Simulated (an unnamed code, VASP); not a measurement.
**One calculation of Ta5W, two programs**

```
Ta W
1.0
     2.77275    0.00000    0.00000
     0.00000    2.77275    0.00000
     0.00000    0.00000   14.25444
Ta W
5 1
Direct
  0.00000 0.00000 0.83149
  0.50000 0.50000 0.00000
  0.00000 0.00000 0.16851
  0.50000 0.50000 0.33552
  0.50000 0.50000 0.66448
  0.00000 0.00000 0.50000
```

Alike in both runs: task relaxation of cell and atoms; functional PBE; k mesh 14 × 14 × 4; occupations gaussian, width 0.1 eV; no spin polarisation.

```csv
,VASP,unnamed code
version,VASP 6.6.1,unnamed code
potentials or method,"VASP PAW PBE potentials, release 64 (Ta_pv, W_sv)","scalar-relativistic, plane waves, PAW"
plane-wave cutoff (eV),600,420
valence electrons in the cell,69,79
```

VASP gave:

- gap on the k mesh at the Fermi level, each at its own relaxed structure (eV): none
- relaxed volume (Å³/atom): 18.20
- relaxed length of the cell vector where the two differ most in proportion (Å): 2.763

Question: Estimate the unnamed code's values.

Answer: gap on the k mesh at the Fermi level, each at its own relaxed structure (eV): none; relaxed volume (Å³/atom): 18.18; relaxed length of the cell vector where the two differ most in proportion (Å): 2.762.

A gap of «none» marks a metal or a gap that the smearing closes. VASP's potentials hold 69 valence electrons a cell and the unnamed code's 79, so a difference there can come from the potentials and not from the codes.

Spin-orbit coupling is off throughout.

How long it took:

|  | VASP | unnamed code |
| --- | --- | --- |
| wall time | not given | 8.0 min |
| run on | 1 core | 1 thread |
| processor | virtual AMD Turin | Intel Xeon at 2.5 GHz (Skylake/Cascade Lake) |
| launch command | `mpirun -np 1 vasp_std > vasp.out` | `dft run input.yaml --threads 1 --pin off --max-ram 2560MiB --backend cpu --events-out ev --progress --plain --runs-dir out` |

Each time is that of a single run on a shared host, so it is rough. The unnamed code's time covers its whole relaxation, of 7 steps. The unnamed code was a development build. These times show the scale of the cost.
